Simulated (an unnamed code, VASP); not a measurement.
## TlGaSe3 in VASP and in the unnamed code

The input INCAR:

```
PREC = Accurate ; ENCUT = 500
EDIFF = 1E-6 ; ISMEAR = 0
SIGMA = 0.2 ; LREAL = F
LASPH = T ; NELM = 120
ALGO = Normal ; ISIF = 2
LWAVE = F ; LCHARG = F
GGA = PE ; NBANDS = 55
GGA_COMPAT = F
```

KPOINTS

```
regular mesh
0
Gamma
  4 4 2
```

POSCAR

```
TlGaSe3
1.0
    0.0000000000      5.1030340044      0.0000000000
    0.0000000000      0.0000000000      5.1030340044
   10.2060680089      0.0000000000      0.0000000000
Tl Ga Se
2 2 6
Direct
    0.5000000000      0.5000000000      0.2500000000
    0.5000000000      0.5000000000      0.7500000000
    1.0000000000      1.0000000000      0.0000000000
    1.0000000000      1.0000000000      0.5000000000
    1.0000000000      1.0000000000      0.2500000000
    1.0000000000      0.0000000000      0.7500000000
    0.5000000000      0.0000000000      0.0000000000
    0.5000000000      0.0000000000      0.5000000000
    1.0000000000      0.5000000000      0.0000000000
    1.0000000000      0.5000000000      0.5000000000
```

Input for the unnamed code:

```yaml
crystal:
  lattice:
    - [0.0, 5.1030340044, 0.0]
    - [0.0, 0.0, 5.1030340044]
    - [10.2060680089, 0.0, 0.0]
  atoms:
    - { symbol: Tl, position: [0.5, 0.5, 0.25] }
    - { symbol: Tl, position: [0.5, 0.5, 0.75] }
    - { symbol: Ga, position: [1.0, 1.0, 0.0] }
    - { symbol: Ga, position: [1.0, 1.0, 0.5] }
    - { symbol: Se, position: [1.0, 1.0, 0.25] }
    - { symbol: Se, position: [1.0, 0.0, 0.75] }
    - { symbol: Se, position: [0.5, 0.0, 0.0] }
    - { symbol: Se, position: [0.5, 0.0, 0.5] }
    - { symbol: Se, position: [1.0, 0.5, 0.0] }
    - { symbol: Se, position: [1.0, 0.5, 0.5] }
basis:
  ecutwfc: 420
kpoints:
  mp_grid: { grid: [4, 4, 2] }
hamiltonian:
  xc: pbe
scf:
  occupations: { method: gaussian, width: 0.2 }
  lower_state_search: "off"
output:
  forces: true
  stress: true
  eigenvalues: true
```

Alike in both runs: task single point; functional PBE; k mesh 4 × 4 × 2; occupations gaussian, width 0.2 eV; no spin polarisation.

```csv
,VASP,unnamed code
version,VASP 6.6.1,unnamed code
potentials or method,"VASP PAW PBE potentials, release 64 (Tl_d, Ga_d, Se)","scalar-relativistic, plane waves, PAW"
plane-wave cutoff (eV),500,420
valence electrons in the cell,88,148
```

```csv
,VASP,unnamed code,unnamed code less VASP
gap on the k mesh at the Fermi level (eV),none,none,-
pressure (GPa),0.3,0.3,-0.05
```

A gap of «none» marks a metal or a gap that the smearing closes. VASP's potentials hold 88 valence electrons a cell and the unnamed code's 148, so a difference there can come from the potentials and not from the codes.

Neither program's run includes spin-orbit coupling.

Cost of the runs:

- unnamed code: 17 s of wall time on 1 thread of an Arm Neoverse V1, started by `dft run input.yaml --threads 1 --pin off --max-ram 2048MiB --backend cpu --events-out ev --progress --plain --runs-dir out`.

Each time is that of a single run on a shared host, so it is rough. A run may also have computed things that aren't shown. The unnamed code was a development build.
